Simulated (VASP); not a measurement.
TiO2, 12 atoms in the cell. The typed cell holds 12 atoms: a = 2.972 Å, b = 5.163 Å, c = 10.752 Å, α = 70.58°, β = 84.71°, γ = 73.27°.  This cell differs from its parent crystal: the part above a cut slid along it.

```yaml
Program: VASP 6.6.1
Task: single point
Functional: PBE
Dispersion: D3(BJ)
Potentials_or_basis: VASP PAW PBE potentials, release 64 (Ti_sv, O)
Cutoff: 600 eV
k_mesh: 9 × 6 × 3
Occupations: gaussian, width 0.05 eV
Spin: no spin polarisation
Dipole_correction: no
Further_INCAR_settings: ALGO = Normal; EDIFF = 1e-06; NBANDS = 60
```

Potentials or basis: VASP PAW PBE potentials, release 64 (Ti_sv, O).

Command:

```bash
$ cat potpaw_PBE.64/Ti_sv/POTCAR potpaw_PBE.64/O/POTCAR > POTCAR
$ mpirun -np 1 vasp_std > vasp.out
```

Hardware: 1 thread of Oxide Virtual Turin-like Processor, on a shared host.

Problem. How long does it take, and how much memory?

Solution. Wall time 34 min on 1 thread of Oxide Virtual Turin-like Processor, on a shared host, peak memory 0.69 GiB. Counts: scf iterations 18, k points 82.
